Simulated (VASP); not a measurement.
Input of a VASP 6.6.1 run:

Contents of INCAR:

```
SYSTEM = Be3ZnSe4
PREC = Accurate
ENCUT = 600
EDIFF = 1E-7
ISMEAR = 0
SIGMA = 0.15
LREAL = .False.
LASPH = .True.
NELM = 120
ALGO = Normal
ISIF = 3
LWAVE = .False.
LCHARG = .False.
GGA = PE
IBRION = 2
NSW = 36
EDIFFG = -0.08
GGA_COMPAT = .False.
NELMIN = 4
```

Contents of KPOINTS:

```
Automatic mesh
0
Gamma
  3 3 3
  0 0 0
```

POSCAR

```
Be3ZnSe4
1.0
    5.2200000000      0.0000000000      0.0000000000
    0.0000000000      5.2200000000      0.0000000000
    0.0000000000      0.0000000000      5.2200000000
Be Zn Se
3 1 4
Direct
    0.5000000000      0.5000000000      0.0000000000
    0.5000000000      0.0000000000      0.5000000000
    0.0000000000      0.5000000000      0.5000000000
    0.0000000000      0.0000000000      0.0000000000
    0.2620000000      0.7380000000      0.7380000000
    0.7380000000      0.7380000000      0.2620000000
    0.7380000000      0.2620000000      0.7380000000
    0.2620000000      0.2620000000      0.2620000000
```

Potentials or basis: VASP PAW PBE potentials, release 64 (Be, Zn, Se).

The run is started by

```sh
$ cat potpaw_PBE.64/Be/POTCAR potpaw_PBE.64/Zn/POTCAR potpaw_PBE.64/Se/POTCAR > POTCAR
$ mpirun -np 1 vasp_std > vasp.out
```

(1) Estimate the band gap on the k mesh.

(2) Estimate the relaxed volume.

(3) What does it give for the space group after relaxing (to 0.1 Å)?

(4) Predict the relaxed cell.

Answers

(1) 2.75 eV.

(2) 18.88 Å³/atom.

(3) P-43m (No. 215).

(4) a = 5.326 Å, b = 5.326 Å, c = 5.326 Å, α = 90.00°, β = 90.00°, γ = 90.00°.

Caveat: an odd mesh through Γ misses points on the zone boundary, where band edges can lie.

Run time: the PBE cell relaxation behind this (8 atoms in its input) took 96 s of wall time on one MPI rank of Intel Xeon 8481C. The host was shared, so the time is rough.
